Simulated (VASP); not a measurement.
Write the native input for VASP 6.6.1 that does the following.

| Property | Result |
| --- | --- |
| Task | relaxation of the atoms |
| Functional | PBE |
| Potentials or basis | VASP PAW PBE potentials, release 64 (Li_sv, Nb_sv, O) |
| Cutoff | 520 eV |
| k mesh | 3 × 3 × 1 |
| Occupations | gaussian, width 0.01 eV |
| Spin | no spin polarisation |
| Dipole correction | no |
| Further INCAR settings | LREAL = Auto; ALGO = Normal; EDIFF = 1e-06; ISYM = 0; IBRION = 2; EDIFFG = -0.03; NSW = 100 |

The structure of LiNbO3 lies in POSCAR:

```
LiNbO3
1.0
   -2.5949501367      4.4945854767      0.0000000000
   -5.1899002700      0.0000000000      0.0000000000
   -5.1899002700      2.9963903200      9.3444465000
Li Nb O
4 4 12
Direct
    0.2816417100      0.2816417100      0.0775374300
    0.7816417100      0.7816417100      0.3275374300
    0.2816417100      0.2816417100      0.5775374300
    0.7816417100      0.7816417100      0.8275374300
    0.0005179900      0.0005179900      0.4992230200
    0.5005179900      0.5005179900      0.2492230200
    0.0005179900      0.0005179900      0.9992230200
    0.5005179900      0.5005179900      0.7492230200
    0.1104886800      0.7210941100      0.4051723500
    0.7210941100      0.3580725000      0.4051723500
    0.3580725000      0.1104886800      0.4051723500
    0.2210941100      0.6104886800      0.1551723500
    0.8580725000      0.2210941100      0.1551723500
    0.6104886800      0.8580725000      0.1551723500
    0.1104886800      0.7210941100      0.9051723500
    0.7210941100      0.3580725000      0.9051723500
    0.3580725000      0.1104886800      0.9051723500
    0.2210941100      0.6104886800      0.6551723500
    0.8580725000      0.2210941100      0.6551723500
    0.6104886800      0.8580725000      0.6551723500
```

These files were run (other wordings do the same):

INCAR

```
SYSTEM = LiNbO3
  PREC = Accurate
  ENCUT = 520
  EDIFF = 1E-6
  ISMEAR = 0
  SIGMA = 0.01
  LREAL = Auto
  LASPH = .True.
  NELM = 100
  ALGO = Normal
  ISIF = 2
  LWAVE = .False.
  LCHARG = .False.
  GGA = PE
  IBRION = 2
  NSW = 100
  EDIFFG = -0.03
  ISYM = 0
```

KPOINTS

```
Automatic mesh
0
Gamma
  3 3 1
  0 0 0
```

Potentials or basis: VASP PAW PBE potentials, release 64 (Li_sv, Nb_sv, O).

Run with:

```sh
$ cat potpaw_PBE.64/Li_sv/POTCAR potpaw_PBE.64/Nb_sv/POTCAR potpaw_PBE.64/O/POTCAR > POTCAR
$ mpirun -np 1 vasp_std > vasp.out
```

Results of the run:

| Property | Result |
| --- | --- |
| Largest force after relaxing | 0.017 eV/Å |
| Band gap on the k mesh | 3.58 eV |

Caveat: the k points lie up to 0.67 Å⁻¹ apart; the relaxation stopped at its first step, so nothing moved.

Run time: 6.7 min on 1 thread of Intel Xeon 8481C, on a shared host, peak memory 0.37 GiB.
